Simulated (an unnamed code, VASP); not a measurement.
## Two plane-wave programs on As2P3

INCAR

```
  PREC = Accurate
  ENCUT = 510
  EDIFF = 1E-7
  ISMEAR = 0
  SIGMA = 0.1
  LREAL = F
  LASPH = T
  NELM = 120
  ALGO = Normal
  ISIF = 3
  LWAVE = F
  LCHARG = F
  GGA = PE
  IBRION = 2
  NSW = 90
  EDIFFG = -0.04
  GGA_COMPAT = F
  NELMIN = 4
```

File KPOINTS:

```
regular mesh
0
Gamma
  6 6 4
```

POSCAR

```
As2P3
1.0
    4.0757114685      0.0000000000      0.0000000000
   -2.0378557343      3.5296696702      0.0000000000
    0.0000000000      0.0000000000      6.3411450005
P As
3 2
Direct
    0.0000000000      0.0000000000      0.0000000000
    0.3333333333      0.6666666667      0.6450000000
    0.6666666667      0.3333333333      0.3550000000
    0.3333333333      0.6666666667      0.2450000000
    0.6666666667      0.3333333333      0.7550000000
```

Input for the unnamed code:

```yaml
crystal:
  lattice:
    - [4.0757114685, 0.0, 0.0]
    - [-2.0378557343, 3.5296696702, 0.0]
    - [0.0, 0.0, 6.3411450005]
  atoms:
    - { symbol: P, position: [0.0, 0.0, 0.0] }
    - { symbol: P, position: [0.3333333333, 0.6666666667, 0.645] }
    - { symbol: P, position: [0.6666666667, 0.3333333333, 0.355] }
    - { symbol: As, position: [0.3333333333, 0.6666666667, 0.245] }
    - { symbol: As, position: [0.6666666667, 0.3333333333, 0.755] }
basis:
  ecutwfc: 420
kpoints:
  mp_grid: { grid: [6, 6, 4] }
hamiltonian:
  xc: pbe
scf:
  occupations: { method: gaussian, width: 0.1 }
  lower_state_search: "off"
output:
  forces: true
  stress: true
  eigenvalues: true
relax:
  adjacent_minimum: "off"
  f_tol: 0.04
  max_steps: 70
  cell: { stress_tol: 0.4 }
```

Alike in both runs: task relaxation of cell and atoms; functional PBE; k mesh 6 × 6 × 4; occupations gaussian, width 0.1 eV; no spin polarisation.

|  | VASP | unnamed code |
| --- | --- | --- |
| version | VASP 6.6.1 | unnamed code |
| potentials or method | VASP PAW PBE potentials, release 64 (P, As_d) | scalar-relativistic, plane waves, PAW |
| plane-wave cutoff (eV) | 510 | 420 |
| valence electrons in the cell | 45 | 45 |

|  | VASP | unnamed code | unnamed code less VASP |
| --- | --- | --- | --- |
| gap on the k mesh at the Fermi level, each at its own relaxed structure (eV) | none | none | - |
| relaxed volume (Å³/atom) | 17.43 | 19.16 | +1.732 |
| relaxed length of the cell vector where the two differ most in proportion (Å) | 8.220 | 6.226 | -1.9935 |

A gap of «none» marks a metal or a gap that the smearing closes. One of these differences is far larger than is usual between the two programs; its cause wasn't traced.

Cost of the runs:

|  | unnamed code | VASP |
| --- | --- | --- |
| wall time | 8.2 s | not given |
| run on | 1 thread | 1 core |
| processor | Intel Xeon 6975P-C (Granite Rapids) | Intel Xeon 6975P-C (Granite Rapids) |
| launch command | `dft run input.yaml --threads 1 --pin off --max-ram 2560MiB --backend cpu --events-out ev --progress --plain --runs-dir out` | `mpirun -np 1 vasp_std > vasp.out` |

Each time is that of a single run on a host shared with other jobs, which can slow it. The unnamed code's time covers its whole relaxation, of 4 steps. The unnamed code was a development build. These times show the scale of the cost.
